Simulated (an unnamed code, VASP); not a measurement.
# HC6: VASP beside the unnamed code

```
C H
1.0
     4.88953    0.00000    0.00000
    -1.22238    8.78496    0.00000
     0.00000    0.00000   22.74747
C H
12 2
Direct
  0.01936 0.07745 0.17584
  0.51936 0.07745 0.17584
  0.27420 0.09681 0.20595
  0.77420 0.09681 0.20595
  0.28388 0.13553 0.26618
  0.78388 0.13553 0.26618
  0.03863 0.15452 0.29551
  0.53863 0.15452 0.29551
  0.04887 0.19548 0.35836
  0.54887 0.19548 0.35836
  0.30317 0.21270 0.38455
  0.80317 0.21270 0.38455
  0.04887 0.06949 0.46060
  0.04887 0.32147 0.46060
```

Alike in both runs: task single point; functional LDA; k mesh 6 × 3 × 1; occupations gaussian, width 0.1 eV; no spin polarisation.

|  | VASP | unnamed code |
| --- | --- | --- |
| version | VASP 6.6.1 | unnamed code |
| potentials or method | VASP PAW LDA potentials, release 64 (C, H) | scalar-relativistic, plane waves, PAW |
| plane-wave cutoff (eV) | 520 | 420 |
| valence electrons in the cell | 50 | 50 |

The unnamed code gave:

| Property | Result |
| --- | --- |
| gap on the k mesh at the Fermi level (eV) | 0.04 |
| least direct gap on the mesh (eV) | 0.04 |
| rms of the force components (eV/Å) | 1.122 |

Question: Which values does VASP return?

Answer: gap on the k mesh at the Fermi level (eV): 0.04; least direct gap on the mesh (eV): 0.04; rms of the force components (eV/Å): 1.117.

LDA's correlation is that of Perdew and Zunger in VASP and of Perdew and Wang (1992) in the unnamed code. Atom by atom the forces differ by 0.022 eV/Å (rms over components).

Run times:

|  | VASP | unnamed code |
| --- | --- | --- |
| wall time | not given | 36 s |
| run on | 1 core | 1 thread |
| processor | Intel Xeon Platinum 8488C (Sapphire Rapids) | Arm Neoverse V2 |
| launch command | `mpirun -np 1 vasp_std > vasp.out` | `dft run input.yaml --threads 1 --pin off --max-ram 3072MiB --backend cpu --events-out ev --progress --plain --runs-dir out` |

Each run was timed once on a shared host, so it is rough. A run may also have computed things that aren't shown. The unnamed code was a development build. These times show the scale of the cost.
